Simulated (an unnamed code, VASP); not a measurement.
**Two plane-wave programs on Si4O**

The input INCAR:

```
PREC = Accurate
ENCUT = 520
EDIFF = 1E-6
ISMEAR = 0
SIGMA = 0.05
LREAL = False
LASPH = True
NELM = 200
ALGO = Normal
ISIF = 2
LWAVE = False
LCHARG = False
ISPIN = 2
MAGMOM = 0 0 0 0 2
LORBIT = 11
LDIPOL = True
IDIPOL = 3
DIPOL = 0.5 0.5 0.331
GGA = PE
IVDW = 12
NBANDS = 23
GGA_COMPAT = False
NELMDL = -8
```

The input KPOINTS:

```
regular mesh
0
Gamma
  7 7 1
```

Contents of POSCAR:

```
Si4O
1.0
    3.8333442603      0.0000000000      0.0000000000
    0.0000000000      3.8333442603      0.0000000000
    0.0000000000      0.0000000000     21.2034818054
Si O
4 1
Direct
    0.0000000000      0.5000000000      0.1886482624
    0.0000000000      0.0000000000      0.2525666261
    0.5000000000      0.0000000000      0.3191936744
    0.5000000000      0.5000000000      0.3821769405
    0.5000000000      0.5000000000      0.5142307242
```

Input for the unnamed code:

```yaml
crystal:
  lattice:
    - [3.8333442603, 0.0, 0.0]
    - [0.0, 3.8333442603, 0.0]
    - [0.0, 0.0, 21.2034818054]
  atoms:
    - { symbol: Si, position: [0.0, 0.5, 0.1886482624] }
    - { symbol: Si, position: [0.0, 0.0, 0.2525666261] }
    - { symbol: Si, position: [0.5, 0.0, 0.3191936744] }
    - { symbol: Si, position: [0.5, 0.5, 0.3821769405] }
    - { symbol: O, position: [0.5, 0.5, 0.5142307242], spin: 2.0 }
basis:
  ecutwfc: 420
kpoints:
  mp_grid: { grid: [7, 7, 1] }
hamiltonian:
  xc: pbe
  pseudopotentials: { kind: paw, paw: { folder: soft_1 } }
  dispersion: d3bj
scf:
  occupations: { method: gaussian, width: 0.05 }
output:
  forces: true
  eigenvalues: true
  populations: true
magnetization:
  spin_polarized: true
efield:
  axis: 3
  dipole_correction: true
  ramp_width: 0.04
```

Alike in both runs: task single point; functional PBE; dispersion D3(BJ); k mesh 7 × 7 × 1; occupations gaussian, width 0.05 eV; collinear spin.

```csv
,VASP,unnamed code
version,VASP 6.6.1,unnamed code
potentials or method,"VASP PAW PBE potentials, release 64 (Si, O)","scalar-relativistic, plane waves, PAW"
plane-wave cutoff (eV),520,420
valence electrons in the cell,22,22
```

|  | VASP | unnamed code | unnamed code less VASP |
| --- | --- | --- | --- |
| gap on the k mesh at the Fermi level (eV) | none | none | - |
| rms of the force components (eV/Å) | 0.510 | 0.509 | -0.0017 |
| net moment per atom (μB) | 0.32 | 0.31 | -0.009 |
| size of the moment on the site where the two differ most (μB) | 1.33 | 1.59 | +0.262 |

Site moments also hang on the region over which each program counts them. Atom by atom the forces differ by 0.005 eV/Å (rms over components). A gap of «none» marks a metal or a gap that the smearing closes.

Time and hardware:

|  | unnamed code | VASP |
| --- | --- | --- |
| wall time | 120 s | not given |
| run on | 1 thread | 1 core |
| processor | Arm Neoverse N1 | virtual AMD Turin |
| launch command | `dft run input.yaml --threads 1 --pin off --max-ram 3072MiB --backend cpu --events-out ev --progress --plain --runs-dir out` | `mpirun -np 1 vasp_std > vasp.out` |

Each time is that of a single run on a host shared with other jobs, which can slow it. A time includes anything else that the run computed. The unnamed code was a development build.
